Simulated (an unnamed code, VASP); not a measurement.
**One calculation of Ca, two programs**

INCAR

```
SYSTEM = Ca
PREC     = Accurate       ! precision mode
ENCUT    = 520            ! plane-wave cutoff, eV
EDIFF    = 1E-6           ! SCF threshold, eV
ISMEAR   = -1             ! smearing method
SIGMA    = 0.08           ! smearing width, eV
LREAL    = .False.        ! projectors in reciprocal space
LASPH    = .True.         ! aspherical terms in the spheres
NELM     = 80             ! most SCF steps
ALGO     = Normal         ! electronic algorithm
ISIF     = 2              ! what is computed and relaxed
LWAVE    = .False.        ! write WAVECAR
LCHARG   = .False.        ! write CHGCAR
GGA      = PE             ! functional
NBANDS   = 17             ! bands
```

File KPOINTS:

```
regular mesh
0
Gamma
  10 10 10
  0 0 0
```

File POSCAR:

```
Ca
1.0
    0.0000000000      3.5861133544      3.5861133544
    3.5861133544      0.0000000000      3.5861133544
    3.5861133544      3.5861133544      0.0000000000
Ca
2
Direct
   -0.1250000000     -0.1250000000     -0.1250000000
    0.1250000000      0.1250000000      0.1250000000
```

Input for the unnamed code:

```yaml
crystal:
  lattice:
    - [0.0, 3.5861133544, 3.5861133544]
    - [3.5861133544, 0.0, 3.5861133544]
    - [3.5861133544, 3.5861133544, 0.0]
  atoms:
    - { symbol: Ca, position: [-0.125, -0.125, -0.125] }
    - { symbol: Ca, position: [0.125, 0.125, 0.125] }
kpoints:
  mp_grid: { grid: [10, 10, 10] }
scf:
  occupations: { method: fermi_dirac, width: 0.08 }
hamiltonian:
  xc: pbe
  pseudopotentials: { kind: all_electron, lapw: { basis_error: 0.001 } }
output:
  forces: true
  stress: true
  eigenvalues: true
  populations: true
```

Change from the starting cell: volume scaled by 0.58, LAPW.

Alike in both runs: task single point; functional PBE; k mesh 10 × 10 × 10; occupations fermi-dirac, width 0.08 eV; no spin polarisation.

|  | VASP | unnamed code |
| --- | --- | --- |
| version | VASP 6.6.1 | unnamed code |
| potentials or method | VASP PAW PBE potentials, release 64 (Ca_sv), cutoff 520 eV | all-electron LAPW, scalar-relativistic |

|  | VASP | unnamed code | unnamed code less VASP |
| --- | --- | --- | --- |
| pressure (GPa) | 3.3 | 3.3 | -0.01 |

The unnamed code ran all-electron here, and VASP with PAW potentials.

Time and hardware:

|  | unnamed code | VASP |
| --- | --- | --- |
| wall time | 8.6 s | not given |
| run on | 1 thread | 1 core |
| processor | Arm Neoverse V1 | Intel Xeon 8259CL |
| launch command | `dft run input.yaml --threads 1 --pin off --max-ram 2048MiB --backend cpu --events-out ev --progress --plain --runs-dir out` | `mpirun -np 1 vasp_std > vasp.out` |

Each run was timed once on a shared host, so it is rough. A run may also have computed things that aren't shown. The unnamed code was a development build.
